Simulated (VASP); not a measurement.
**MoS2: single point with PBEsol+D3(BJ)**

System: MoS2, a sheet with vacuum.

```
CELL_PARAMETERS angstrom
3.11677 0.00000 0.00000
-1.55838 2.69920 0.00000
0.00000 0.00000 30.04000
ATOMIC_POSITIONS crystal
S 0.66667 0.33333 0.23289
S 0.66667 0.33333 0.33702
Mo 0.33333 0.66667 0.28495
```

* Program: VASP 6.6.1
* Task: single point
* Functional: PBEsol
* Dispersion: D3(BJ)
* Potentials or basis: VASP PAW PBE potentials, release 64 (S, Mo_sv)
* Cutoff: 400 eV
* k mesh: 12 × 12 × 1
* Occupations: gaussian, width 0.03 eV
* Spin: no spin polarisation
* Dipole correction: yes
* Further INCAR settings: ALGO = Normal; EDIFF = 1e-06; NBANDS = 20; NELMDL = -8

```
Band gap on the k mesh     : 1.90 eV
Dispersion energy per atom : -0.250 eV
```

Levels at points of the mesh, in eV from the valence-band top:
| k point | band 10 | band 11 | band 12 | band 13 | band 14 | band 15 | band 16 | band 17 |
| --- | --- | --- | --- | --- | --- | --- | --- | --- |
| (0.00, 0.00, 0.00) | -1.95 | -1.42 | -1.42 | -0.17 | 2.95 | 2.95 | 3.21 | 3.21 |
| (0.50, 0.00, 0.00) | -3.20 | -2.01 | -0.83 | -0.68 | 2.50 | 2.98 | 3.98 | 4.53 |

Wall time 100 s on 1 thread of Intel Xeon 8481C, with other jobs on the host, peak memory 0.3 GiB.
